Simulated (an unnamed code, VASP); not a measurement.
CaO: VASP beside the unnamed code

```
Ca O
1.0
     0.00000    2.44468    2.44468
     2.44468    0.00000    2.44468
     2.44468    2.44468    0.00000
Ca O
1 1
Direct
  0.00000 0.00000 0.00000
  0.50000 0.50000 0.50000
```

Alike in both runs: functional RPBE; k mesh 8 × 8 × 8; occupations gaussian, width 0.02 eV; no spin polarisation.

The unnamed code relaxed the structure, and its values are those at the end. VASP's run is a single point on that final structure, the one shown.

|  | VASP | unnamed code |
| --- | --- | --- |
| version | VASP 6.6.1 | unnamed code |
| potentials or method | VASP PAW PBE potentials, release 64 (Ca_sv, O) | scalar-relativistic, plane waves, PAW |
| plane-wave cutoff (eV) | 600 | 420 |
| valence electrons in the cell | 16 | 16 |

VASP gave:

| Property | Result |
| --- | --- |
| gap on the k mesh at the Fermi level (eV) | 3.75 |
| least direct gap on the mesh (eV) | 4.13 |
| pressure (GPa) | 0.4 |

Question: Which values does the unnamed code return?

Answer: gap on the k mesh at the Fermi level (eV): 3.77; least direct gap on the mesh (eV): 4.15; pressure (GPa): 0.0.

VASP's potentials were made for PBE, not for RPBE.

Time and hardware:

|  | VASP | unnamed code |
| --- | --- | --- |
| wall time | not given | 1.6 s |
| run on | 1 core | 4 threads |
| processor | Intel Xeon 8481C | Arm Neoverse V2 |
| launch command | `mpirun -np 1 vasp_std > vasp.out` | `dft run input.yaml --threads 4 --pin off --max-ram 10240MiB --backend cpu --events-out ev --progress --plain --runs-dir out` |

Each time is that of a single run on a shared host, so it is rough. The unnamed code's time covers its whole relaxation, of 6 steps. The unnamed code was a development build.
